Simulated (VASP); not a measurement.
Input of a VASP 6.6.1 run:

INCAR

```
PREC = Accurate
ENCUT = 500
EDIFF = 1E-6
ISMEAR = 0
SIGMA = 0.01
LREAL = F
LASPH = T
NELM = 120
ALGO = Normal
ISIF = 2
LWAVE = F
LCHARG = F
GGA = PE
NBANDS = 16
GGA_COMPAT = F
```

File KPOINTS:

```
Automatic mesh
0
Gamma
  4 4 4
```

Contents of POSCAR:

```
B2SbP
1.0
    1.7340726550      1.0011673142      5.6870624058
   -1.7340726550      1.0011673142      5.6870624058
    0.0000000000     -2.0023346283      5.6870624058
P Sb B
1 1 2
Direct
    0.0022211913      0.0022211913      0.0022211913
    0.4991154555      0.4991154555      0.4991154555
    0.6331683187      0.6331683187      0.6331683187
    0.1154950345      0.1154950345      0.1154950345
```

Potentials or basis: VASP PAW PBE potentials, release 64 (P, Sb, B).

The run is started by

```console
$ cat potpaw_PBE.64/P/POTCAR potpaw_PBE.64/Sb/POTCAR potpaw_PBE.64/B/POTCAR > POTCAR
$ mpirun -np 1 vasp_std > vasp.out
```

(1) What does it give for the band gap on the k mesh?

(2) What does it give for the largest force?

## Answers

(1) 0.46 eV (least direct gap 1.52 eV).

(2) 0.192 eV/Å.

Caveat: the k points lie up to 0.53 Å⁻¹ apart; semilocal functionals underestimate gaps, and a narrow one can read as zero; spin-orbit coupling is left out, which moves the levels of the heavy elements.

Timing: the PBE single point behind this (4 atoms in its input) took 52 s of wall time on one MPI rank of Intel Xeon 8259CL. The host was shared with other jobs, which can slow a run.
